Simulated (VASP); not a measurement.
HfNi, 4 atoms in the cell. Symmetry: Cmcm, No. 63, orthorhombic system. The conventional cell has a = 3.202 Å, b = 9.834 Å, c = 4.035 Å, α = 90.00°, β = 90.00°, γ = 90.00°. Within 3.5 Å of Hf (site symmetry m2m) lie 7 Ni at 2.63 to 2.72 Å and 8 Hf at 3.20 to 3.40 Å. Ni (site symmetry m2m) has 4 Ni at 2.61 to 3.20 Å and 7 Hf at 2.63 to 2.72 Å within 3.4 Å. 

```yaml
Program: VASP 6.6.1
Task: single point
Functional: PBEsol
Potentials_or_basis: VASP PAW PBE potentials, release 64 (Hf_pv, Ni)
Cutoff: 520 eV
k_mesh: 6 × 6 × 4
Occupations: gaussian, width 0.1 eV
Spin: collinear spin, ferromagnetic start
Starting_moments: "[0.0, 0.0, 2.0, 2.0] μB"
Dipole_correction: no
Further_INCAR_settings: ALGO = Normal; EDIFF = 1e-07; NBANDS = 32
```

Potentials or basis: VASP PAW PBE potentials, release 64 (Hf_pv, Ni).

The run is started by

```sh
$ cat potpaw_PBE.64/Hf_pv/POTCAR potpaw_PBE.64/Ni/POTCAR > POTCAR
$ mpirun -np 1 vasp_std > vasp.out
```

Hardware: 1 thread of Intel(R) Xeon(R) 6975P-C (Granite Rapids) (shared host).

Task: How long does it take, and how much memory?

Result: Wall time 3.3 min on 1 thread of Intel(R) Xeon(R) 6975P-C (Granite Rapids) (shared host), peak memory 0.33 GiB. Counts: scf iterations 25, k points 39.
